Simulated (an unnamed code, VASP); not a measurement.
## One calculation of MgCd2S3, two programs

```
CELL_PARAMETERS angstrom
3.69260 0.00000 0.00000
0.00000 3.69260 0.00000
0.00000 0.00000 10.93603
ATOMIC_POSITIONS crystal
Mg 0.50000 0.50000 0.00000
Cd 0.50000 0.00000 0.60809
Cd 0.00000 0.50000 0.39191
S 0.50000 0.00000 0.35929
S 0.00000 0.50000 0.64071
S 0.00000 0.00000 0.00000
```

Change from the starting cell: species swapped into the Hf2GaSb3 type (P-4m2, No. 115).

Alike in both runs: functional PBE; k mesh 4 × 4 × 2; occupations gaussian, width 0.1 eV; no spin polarisation.

The unnamed code relaxed the structure, and its values are those at the end. VASP's run is a single point on that final structure, the one shown.

```csv
,VASP,unnamed code
version,VASP 6.6.1,unnamed code
potentials or method,"VASP PAW PBE potentials, release 64 (Mg, Cd, S)","scalar-relativistic, plane waves, PAW"
plane-wave cutoff (eV),520,420
valence electrons in the cell,44,68
```

```csv
,VASP,unnamed code,unnamed code less VASP
gap on the k mesh at the Fermi level (eV),0.63,0.64,+0.010
least direct gap on the mesh (eV),0.81,0.81,-0.001
pressure (GPa),0.2,0.0,-0.21
rms of the force components (eV/Å),0.019,0.005,-0.0138
```

VASP's potentials hold 44 valence electrons a cell and the unnamed code's 68, so a difference there can come from the potentials and not from the codes.

The k mesh is coarse, so the values compare programs but aren't converged.

How long it took:

|  | unnamed code | VASP |
| --- | --- | --- |
| wall time | 146 s | not given |
| run on | 1 thread | 1 core |
| processor | Intel Xeon at 2.5 GHz (Skylake/Cascade Lake) | AMD EPYC 7R13 (Zen 3) |
| launch command | `dft run input.yaml --threads 1 --pin off --max-ram 2560MiB --backend cpu --events-out ev --progress --plain --runs-dir out` | `mpirun -np 1 vasp_std > vasp.out` |

Each time is that of a single run on a host shared with other jobs, which can slow it. The unnamed code's time covers its whole relaxation, of 14 steps. The unnamed code was a development build. These times show the scale of the cost.
